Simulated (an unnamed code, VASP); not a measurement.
InP: VASP beside the unnamed code

The input POSCAR:

```
InP
1.0
    0.0000000000      3.0424012639      3.0424012639
    3.0424012639      0.0000000000      3.0424012639
    3.0424012639      3.0424012639      0.0000000000
In P
1 1
Direct
    0.0000000000      0.0000000000      0.0000000000
    0.2500000000      0.2500000000      0.2500000000
```

INCAR.step1

```
PREC = Accurate
ENCUT = 520
ISMEAR = -1
SIGMA = 0.02
LREAL = False
LASPH = True
NELM = 150
LNONCOLLINEAR = True
MAGMOM = 0 0 0 0 0 0
LSORBIT = True
GGA_COMPAT = False
NBANDS = 30
GGA = PE
ALGO = Normal
EDIFF = 1E-4
LWAVE = True
LCHARG = False
```

Contents of INCAR.step2:

```
PREC = Accurate
ENCUT = 520
EDIFF = 1E-6
ISMEAR = -1
SIGMA = 0.02
LREAL = False
LASPH = True
NELM = 150
ALGO = Normal
ISIF = 2
LWAVE = False
LCHARG = True
LNONCOLLINEAR = True
MAGMOM = 0 0 0 0 0 0
LORBIT = 11
LSORBIT = True
GGA_COMPAT = False
LORBMOM = True
METAGGA = R2SCAN
LMIXTAU = True
LVHAR = True
NBANDS = 30
ISTART = 1
```

Contents of KPOINTS:

```
Automatic mesh
0
Gamma
  8 8 8
```

Input for the unnamed code:

```yaml
crystal:
  lattice:
    - [0.0, 3.0424012639, 3.0424012639]
    - [3.0424012639, 0.0, 3.0424012639]
    - [3.0424012639, 3.0424012639, 0.0]
  atoms:
    - { symbol: In, position: [0.0, 0.0, 0.0] }
    - { symbol: P, position: [0.25, 0.25, 0.25] }
kpoints:
  mp_grid: { grid: [8, 8, 8] }
  band_path:
    path:
      - [0.0, 0.0, 0.0]
      - [-0.5, -0.5, 0.0]
      - [-0.375, -0.375, 0.25]
      - [-0.375, 0.0, 0.375]
      - [0.0, 0.0, 0.5]
      - [-0.5, -0.25, 0.25]
    npoints: 1
hamiltonian:
  xc: r2scan
scf:
  occupations: { method: fermi_dirac, width: 0.02 }
  n_extra_bands: 8
magnetization:
  noncollinear: true
  spin_orbit: true
output:
  forces: true
  stress: true
  eigenvalues: true
```

Change from the starting cell: hydrostatic strain +3.0%.

Alike in both runs: task single point; functional r2SCAN; k mesh 8 × 8 × 8; occupations fermi-dirac, width 0.02 eV; non-collinear spin, spin-orbit coupling.

```csv
,VASP,unnamed code
version,VASP 6.6.1,unnamed code
potentials or method,"VASP PAW PBE potentials, release 64 (In_d, P)","plane waves, PAW"
plane-wave cutoff (eV),520,500
valence electrons in the cell,18,18
```

VASP gave:

```
pressure (GPa) : -5.1
```

Problem. What did the unnamed code give for the same quantities?

Solution. Pressure (GPa): -5.0.

VASP's potentials were made for PBE, not for r2SCAN. With one functional, cell and mesh, what is left measures potentials, basis and numerics.

Run times:

|  | VASP | unnamed code |
| --- | --- | --- |
| wall time | not given | 3.4 s |
| run on | 1 core | 2 threads |
| processor | Intel Xeon 8259CL | AMD EPYC 7R13 (Zen 3) |
| GPUs | none | 1 NVIDIA H100 GPU |
| launch command | `mpirun -np 1 vasp_ncl > vasp.out` | not recorded |

Each time is that of a single run on a host shared with other jobs, which can slow it. A run may also have computed things that aren't shown. The unnamed code was a development build. These times show the scale of the cost.
